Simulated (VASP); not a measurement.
# Au (Fm-3m) in VASP: further runs

Runs on Au. Level: PBE. Tasks: single point.

Program: VASP 6.6.1. These are calculated values, not measurements. Logs are shortened: lines on timing, memory, paths and dates and some standing lists are left out, and cuts for length are marked.

## 1. The cell of the first run

Symmetry: Fm-3m, No. 225, cubic system. The conventional cell has a = 4.029 Å, b = 4.029 Å, c = 4.029 Å, α = 90.00°, β = 90.00°, γ = 90.00°. Within 3.8 Å of Au (site symmetry m-3m) lie 12 Au at 2.85 Å.

## 2. Single point, PBE (16.36 Å³/atom)

Contents of INCAR:

```
ALGO = Normal
EDIFF = 1E-6
ENCUT = 500
GGA = PE
GGA_COMPAT = F
ISIF = 2
ISMEAR = 0
LASPH = T
LCHARG = T
LELF = T
LREAL = F
LVHAR = T
LWAVE = F
NBANDS = 12
NELM = 120
PREC = Accurate
SIGMA = 0.1
```

Contents of KPOINTS:

```
k-points
0
Gamma
  18 18 18
```

Contents of POSCAR:

```
Au
1.0
    0.0000000000      2.0147142176      2.0147142176
    2.0147142176      0.0000000000      2.0147142176
    2.0147142176      2.0147142176      0.0000000000
Au
1
Direct
    0.0000000000      0.0000000000      0.0000000000
```

Potentials or basis: VASP PAW PBE potentials, release 64 (Au).

Run with:

```sh
> cat potpaw_PBE.64/Au/POTCAR > POTCAR
> mpirun -np 1 vasp_std > vasp.out
```

OUTCAR:

```text
EDIFF = 1E-6
   ENCUT = 500
   GGA = PE
   ISIF = 2
   ISMEAR = 0
   LASPH = T
   LREAL = F
   NELM = 120
   PREC = Accurate

 ion  position               nearest neighbor table
   1  0.000  0.000  0.000-

  LATTYP: Found a face centered cubic cell.
 ALAT       =     4.0294284352

  Lattice vectors:

 A1 = (   0.0000000000,   2.0147142176,   2.0147142176)
 A2 = (   2.0147142176,   0.0000000000,   2.0147142176)
 A3 = (   2.0147142176,   2.0147142176,   0.0000000000)

Analysis of symmetry for initial positions (statically):
=====================================================================
 Subroutine PRICEL returns:
 Original cell was already a primitive cell.

 Routine SETGRP: Setting up the symmetry group for a
 face centered cubic supercell.

 Subroutine GETGRP returns: Found 48 space group operations
 (whereof 48 operations were pure point group operations)
 out of a pool of 48 trial point group operations.

The static configuration has the point symmetry O_h .

Analysis of symmetry for dynamics (positions and initial velocities):
=====================================================================
 Subroutine PRICEL returns:
 Original cell was already a primitive cell.

 Routine SETGRP: Setting up the symmetry group for a
 face centered cubic supercell.

 Subroutine GETGRP returns: Found 48 space group operations
 (whereof 48 operations were pure point group operations)
 out of a pool of 48 trial point group operations.

The dynamic configuration has the point symmetry O_h .

 Subroutine INISYM returns: Found 48 space group operations
 (whereof 48 operations are pure point group operations),
 and found     1 'primitive' translations

----------------------------------------------------------------------------------------

                                     Primitive cell

  volume of cell :      16.3557

  direct lattice vectors                    reciprocal lattice vectors
     0.000000000  2.014714218  2.014714218    -0.248174156  0.248174156  0.248174156
     2.014714218  0.000000000  2.014714218     0.248174156 -0.248174156  0.248174156
     2.014714218  2.014714218  0.000000000     0.248174156  0.248174156 -0.248174156

  length of vectors
     2.849236171  2.849236171  2.849236171     0.429850247  0.429850247  0.429850247

  position of ions in fractional coordinates (direct lattice)
     0.000000000  0.000000000  0.000000000

  ion indices of the primitive-cell ions
   primitive index   ion index
                 1           1

----------------------------------------------------------------------------------------

 KPOINTS: k-points

Automatic generation of k-mesh.
 Grid dimensions read from file:
 generate k-points for:   18   18   18

 Generating k-lattice:

  Cartesian coordinates                     Fractional coordinates (reciprocal lattice)
    -0.013787453  0.013787453  0.013787453     0.055555556  0.000000000  0.000000000
     0.013787453 -0.013787453  0.013787453     0.000000000  0.055555556  0.000000000
     0.013787453  0.013787453 -0.013787453     0.000000000  0.000000000  0.055555556

  Length of vectors
     0.023880569  0.023880569  0.023880569

  Shift w.r.t. Gamma in fractional coordinates (k-lattice)
     0.000000000  0.000000000  0.000000000

 Subroutine IBZKPT returns following result:
 ===========================================

 Found    195 irreducible k-points:

 Following reciprocal coordinates:
            Coordinates               Weight
  0.000000  0.000000  0.000000      1.000000
  0.055556  0.000000  0.000000      8.000000
  0.111111  0.000000  0.000000      8.000000
  0.166667  0.000000  0.000000      8.000000
  0.222222  0.000000  0.000000      8.000000
  0.277778  0.000000  0.000000      8.000000
[... 16 lines left out ...]
 -0.277778  0.055556  0.000000     24.000000
 -0.222222  0.055556  0.000000     24.000000
 [... further k-points ...]
   k-points           NKPTS =    195   k-points in BZ     NKDIM =    195   number of bands    NBANDS=     12
   number of dos      NEDOS =    301   number of ions     NIONS =      1
   total plane-waves  NPLWV =  13824
   dimension x,y,z NGX =    24 NGY =   24 NGZ =   24
   dimension x,y,z NGXF=    48 NGYF=   48 NGZF=   48
   ions per type =               1
   NGX,Y,Z   is equivalent  to a cutoff of  14.00, 14.00, 14.00 a.u.
   NGXF,Y,Z  is equivalent  to a cutoff of  28.01, 28.01, 28.01 a.u.
 SYSTEM =  unknown system
   PREC   = accura    normal or accurate (medium, high low for compatibility)
   ISTART =      0    job   : 0-new  1-cont  2-samecut
   ICHARG =      2    charge: 1-file 2-atom 10-const
   ISPIN  =      1    spin polarized calculation?
   LNONCOLLINEAR =      F non collinear calculations
   LSORBIT =      F    spin-orbit coupling
   LASPH  =      T    aspherical Exc in radial PAW
   ENCUT  =  500.0 eV  36.75 Ry    6.06 a.u.   5.19  5.19  5.19*2*pi/ulx,y,z
   NELM   =    120;   NELMIN=  2; NELMDL= -5     # of ELM steps
   EDIFF  = 0.1E-05   stopping-criterion for ELM
   LREAL  =      F    real-space projection
[... 7 lines left out ...]
   TEBEG  =    0.0;   TEEND  =   0.0 temperature during run
   PSTRESS=    0.0 pullay stress
   NELECT =      11.0000    total number of electrons
   NUPDOWN=      -1.0000    fix difference up-down
   EMIN   =  10.00;   EMAX   =-10.00  energy-range for DOS
   EFERMI =   0.00;   METHOD = LEGACY
   ISMEAR =     0;   SIGMA  =   0.10  broadening in eV -4-tet -1-fermi 0-gaus
   EFERMI_NEDOS =   21; number of points for ismear=-14 and -15
   IALGO  =     38    algorithm
   IMIX   =      4    mixing-type and parameters
     AMIX     =   0.40;   BMIX     =  1.00
     AMIX_MAG =   1.60;   BMIX_MAG =  1.00
  volume/ion in A,a.u.               =      16.36       110.37
  Fermi-wavevector in a.u.,A,eV,Ry     =   1.434330  2.710490 27.991283  2.057301
  Thomas-Fermi vector in A             =   2.553750
   LORBIT       =      0    0 simple, 1 ext, 2 COOP (PROOUT), +10 PAW based schemes
   GGA     = PE    functional components
   LHFCALC =     F    Hartree Fock is set to
   AEXX    =    0.0000 exact exchange contribution
   IVDW    =     0    specifies the selected vdW correction
   LEPSILON=     F    determine dielectric tensor
   LRPA    =     F    only Hartree local field effects (RPA)
 non-spin polarized calculation
 Gauss-broadening in eV      SIGMA  =   0.10
  energy-cutoff  :      500.00
  volume of cell :       16.36
 maximum number of plane-waves:       432
 NGX is ok and might be reduce to    24

 number of electron      10.9999999 magnetization

 Free energy of the ion-electron system (eV)
  ---------------------------------------------------
  ext. energy  EPLUGINS =         0.00000000
  ---------------------------------------------------
  free energy    TOTEN  =        -3.14466963 eV

  energy without entropy =       -3.14322408  energy(sigma->0) =       -3.14394686

 E-fermi :  10.1776     XC(G=0): -12.9643

 val. band max:       10.1629189675   @ k =   0.5000   0.1667   0.0556
 cond. band min:      10.1949163547   @ k =   0.5000   0.2778   0.1111
 fundamental gap:      0.0319973872
 Fermi energy:        10.1776239340

 k-point     1 :       0.0000    0.0000    0.0000
  band No.  band energies     occupation
      1      -0.1232      2.00000
      2       5.2579      2.00000
      3       5.2579      2.00000
      4       5.2579      2.00000
      5       6.8865      2.00000
      6       6.8865      2.00000
      7      24.6323      0.00000
      8      28.8709      0.00000
      9      28.8709      0.00000
     10      28.8709      0.00000
     11      33.9090      0.00000
     12      39.0275      0.00000

 k-point     2 :       0.0556    0.0000    0.0000
  band No.  band energies     occupation
      1      -0.0110      2.00000
      2       5.2189      2.00000
      3       5.2978      2.00000
      4       5.2978      2.00000
      5       6.8675      2.00000
      6       6.8675      2.00000
      7      24.7745      0.00000
      8      28.1604      0.00000
      9      29.0138      0.00000
     10      29.0138      0.00000
     11      34.5602      0.00000
     12      37.6008      0.00000

 k-point     3 :       0.1111    0.0000    0.0000
  band No.  band energies     occupation
      1       0.3162      2.00000
      2       5.1201      2.00000
      3       5.4021      2.00000
      4       5.4021      2.00000
      5       6.8286      2.00000
      6       6.8286      2.00000
      7      25.1219      0.00000
      8      26.6767      0.00000
      9      29.4214      0.00000
     10      29.4214      0.00000
     11      34.5050      0.00000
     12      36.9359      0.00000
[... 286 lines left out ...]
 k-point    23 :      -0.2778    0.0556    0.0000
  band No.  band energies     occupation
      1       2.2336      2.00000
      2       5.2895      2.00000
      3       5.5244      2.00000
      4       5.5423      2.00000
      5       7.0825      2.00000
      6       7.6534      2.00000
      7      19.8456      0.00000
      8      25.4479      0.00000
      9      28.5475      0.00000
     10      31.2649      0.00000
     11      32.0554      0.00000
     12      33.6492      0.00000

 k-point    24 :      -0.2222    0.0556    0.0000
  band No.  band energies     occupation
      1       1.7328      2.00000
      2       4.9637      2.00000
      3       5.5808      2.00000
      4       5.6224      2.00000
      5       6.7788      2.00000
      6       7.2982      2.00000
      7      22.0393      0.00000
      8      25.8627      0.00000
      9      29.1478      0.00000
     10      31.2678      0.00000
     11      32.0767      0.00000
     12      33.4740      0.00000

 [... further k-points ...]

------------------------ aborting loop because EDIFF is reached ----------------------------------------

  FORCE on cell =-STRESS in cart. coord.  units (eV):
  Direction    XX          YY          ZZ          XY          YZ          ZX
  --------------------------------------------------------------------------------------
  -------------------------------------------------------------------------------------
  Total        1.7496123      1.7496123      1.7496123      0.0000000      0.0000000     -0.0000000
  in kB      171.3886494    171.3886494    171.3886494      0.0000000      0.0000000     -0.0000000
  external PRESSURE =     171.3886494 kB  Pullay stress =       0.0000000 kB

 VOLUME and BASIS-vectors are now :
 -----------------------------------------------------------------------------
  energy-cutoff  :      500.00
  volume of cell :       16.36
      direct lattice vectors                 reciprocal lattice vectors
     0.000000000  2.014714218  2.014714218    -0.248174156  0.248174156  0.248174156
     2.014714218  0.000000000  2.014714218     0.248174156 -0.248174156  0.248174156
     2.014714218  2.014714218  0.000000000     0.248174156  0.248174156 -0.248174156

 POSITION                                       TOTAL-FORCE (eV/Angst)
 -----------------------------------------------------------------------------------
      0.00000      0.00000      0.00000         0.000000      0.000000      0.000000
 -----------------------------------------------------------------------------------
    total drift:                               -0.000000      0.000000      0.000000

  FREE ENERGIE OF THE ION-ELECTRON SYSTEM (eV)
  ---------------------------------------------------
  free  energy   TOTEN  =        -3.1446696331 eV

  energy  without entropy=       -3.1432240822  energy(sigma->0) =       -3.14394686
```

Run time: 23 s. Hardware: 1 thread of Intel Xeon 8481C, shared host; peak memory 0.17 GiB.

Results:

```
Free energy            : -3.1447 eV
Pressure               : 17.1 GPa
Band gap on the k mesh : zero (an odd number of electrons rules out a gap without spin polarisation)
```

Caveat: the cell stands under pressure; spin-orbit coupling is left out, which moves the levels of the heavy elements.

## 3. Single point, PBE (15.82 Å³/atom)

This run uses another cell than the first one, of 15.82 Å³/atom.

Contents of INCAR:

```
SYSTEM = Au
  PREC = Accurate
  ENCUT = 500
  EDIFF = 1E-6
  ISMEAR = 0
  SIGMA = 0.1
  LREAL = .False.
  LASPH = .True.
  NELM = 120
  ALGO = Normal
  ISIF = 2
  LWAVE = .False.
  LCHARG = .True.
  GGA = PE
  LELF = .True.
  LVHAR = .True.
  NBANDS = 12
  GGA_COMPAT = .False.
```

Contents of KPOINTS:

```
regular mesh
0
Gamma
  18 18 18
  0 0 0
```

Contents of POSCAR:

```
Au
1.0
    0.0000000000      1.9923266510      1.9923266510
    1.9923266510      0.0000000000      1.9923266510
    1.9923266510      1.9923266510      0.0000000000
Au
1
Direct
    0.0000000000      0.0000000000      0.0000000000
```

Potentials or basis: VASP PAW PBE potentials, release 64 (Au).

Run with:

```sh
> cat potpaw_PBE.64/Au/POTCAR > POTCAR
> mpirun -np 1 vasp_std > vasp.out
```

Wall time 19 s (1 thread of Intel Xeon 8481C, shared host); peak memory 0.17 GiB.

Results (log left out):

```
Free energy            : -3.0726 eV
Pressure               : 25.7 GPa
Band gap on the k mesh : zero (an odd number of electrons rules out a gap without spin polarisation)
```

Levels at points of the mesh, in eV from the Fermi level:
```tsv
k point	band 4	band 5	band 6	band 7	band 8	band 9
(0.00, 0.00, 0.00)	-5.14	-3.41	-3.41	14.37	18.80	18.80
(0.50, 0.00, 0.00)	-2.04	-2.04	-1.34	3.48	13.84	17.66
(0.50, 0.50, 0.00)	-1.67	-1.67	0.79	6.40	10.20	10.20
```

Caveat: the cell stands under pressure; spin-orbit coupling is left out, which moves the levels of the heavy elements.

The gap in the log of VASP goes by the Fermi energy; the results here count the filled bands.